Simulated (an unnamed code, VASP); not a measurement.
**W: VASP beside the unnamed code**

INCAR

```
ALGO = Normal
EDIFF = 1E-6
ENCUT = 500
GGA = PS
GGA_COMPAT = F
ISIF = 2
ISMEAR = 1
LASPH = T
LCHARG = F
LDAU = T
LDAUJ = 0
LDAUL = 2
LDAUPRINT = 1
LDAUTYPE = 2
LDAUU = 5
LMAXMIX = 4
LORBIT = 11
LORBMOM = T
LREAL = F
LSORBIT = T
LWAVE = F
MAGMOM = 0 0 0
NBANDS = 25
NELM = 200
PREC = Accurate
SIGMA = 0.05
```

Contents of KPOINTS:

```
k-points
0
Gamma
  8 8 8
```

The input POSCAR:

```
W
1.0
    0.0000000000      1.9743553150      1.9743553150
    1.9743553150      0.0000000000      1.9743553150
    1.9743553150      1.9743553150      0.0000000000
W
1
Direct
    0.0000000000      0.0000000000      0.0000000000
```

The input input.yaml:

```yaml
crystal:
  lattice: { a: 3.94871063, b: 3.94871063, c: 3.94871063, alpha: 90.0, beta: 90.0, gamma: 90.0 }
  space_group: 225
  setting: { hermann_mauguin: Fm-3m }
  reduce_to_primitive: true
  atoms:
    - { symbol: W, position: [0.0, 0.0, 0.0] }
kpoints:
  mp_grid: { grid: [8, 8, 8] }
scf:
  occupations: { method: cold, width: 0.05 }
hamiltonian:
  xc: pbesol
  pseudopotentials: { kind: all_electron, lapw: { basis_error: 0.001 } }
  hubbard:
    sites: [{ species: W, l: d, u_eff: 5 }]
    double_counting: fll
    projectors: ortho-atomic
magnetization:
  noncollinear: true
  spin_orbit: true
output:
  forces: true
  stress: true
  eigenvalues: true
  populations: true
  hubbard: {}
```

Change from the starting cell: volume scaled by 0.92.

Alike in both runs: functional PBEsol; k mesh 8 × 8 × 8; non-collinear spin, spin-orbit coupling; Hubbard terms W d U = 5.0 eV.

|  | VASP | unnamed code |
| --- | --- | --- |
| version | VASP 6.6.1 | unnamed code |
| potentials or method | VASP PAW PBE potentials, release 64 (W_sv), cutoff 500 eV | all-electron LAPW, relativistic spinors |
| occupations | methfessel-paxton of order 1, width 0.05 eV | cold, width 0.05 eV |
| task | single point | atomic charges |

|  | VASP | unnamed code | unnamed code less VASP |
| --- | --- | --- | --- |
| pressure (GPa) | 31.4 | 23.4 | -7.95 |

VASP's potentials were made for PBE, not for PBEsol. The programs project onto different local orbitals, so the same U acts differently, and such runs can settle in different states. The unnamed code ran all-electron here, and VASP with PAW potentials.

Noted on the unnamed code's run: U is the effective U less J, on atomic orbitals that reach past the spheres; the k mesh is thin for a metal, which can move the energy by tens of meV per atom.

Time and hardware:

- unnamed code: 36 s of wall time on 1 thread of an AMD EPYC 7R13 (Zen 3), started by `dft run input.yaml --threads 1 --pin off --max-ram 2560MiB --backend cpu --events-out ev --progress --plain --runs-dir out`.

Each run was timed once on a shared host, so it is rough. A time includes anything else that the run computed. The unnamed code was a development build.
